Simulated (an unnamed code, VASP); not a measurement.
## One calculation of Ba3Mn, two programs

```
CELL_PARAMETERS angstrom
5.68552 0.00000 0.00000
0.00000 5.68552 0.00000
0.00000 0.00000 5.68552
ATOMIC_POSITIONS crystal
Ba 0.00000 0.50000 0.50000
Ba 0.50000 0.00000 0.50000
Ba 0.50000 0.50000 0.00000
Mn 0.00000 0.00000 0.00000
```

Alike in both runs: functional PBE; k mesh 8 × 8 × 8; occupations gaussian, width 0.1 eV; collinear spin.

The unnamed code relaxed the structure, and its values are those at the end. VASP's run is a single point on that final structure, the one shown.

```csv
,VASP,unnamed code
version,VASP 6.6.1,unnamed code
potentials or method,"VASP PAW PBE potentials, release 64 (Ba_sv, Mn_pv)","scalar-relativistic, plane waves, PAW"
plane-wave cutoff (eV),520,420
valence electrons in the cell,43,45
```

|  | VASP | unnamed code | unnamed code less VASP |
| --- | --- | --- | --- |
| gap on the k mesh at the Fermi level (eV) | none | none | - |
| pressure (GPa) | 0.2 | 0.0 | -0.20 |
| net moment per atom (μB) | 0.91 | 0.91 | +0.005 |
| size of the moment on the site where the two differ most (μB) | 4.19 | 4.55 | +0.355 |

Site moments also hang on the region over which each program counts them. A gap of «none» marks a metal or a gap that the smearing closes. With one functional, cell and mesh, what is left measures potentials, basis and numerics. VASP's potentials hold 43 valence electrons a cell and the unnamed code's 45, so a difference there can come from the potentials and not from the codes. The unnamed code's warnings: given moment on shells.

Spin-orbit coupling is off throughout.

Cost of the runs:

- unnamed code: 65 s of wall time on 1 thread of an Intel Xeon 6975P-C (Granite Rapids), started by `dft run input.yaml --threads 1 --pin off --max-ram 2560MiB --backend cpu --events-out ev --progress --plain --runs-dir out`.

Each run was timed once on a host shared with other jobs, which can slow it. The unnamed code's time covers its whole relaxation, of 4 steps. The unnamed code was a development build.
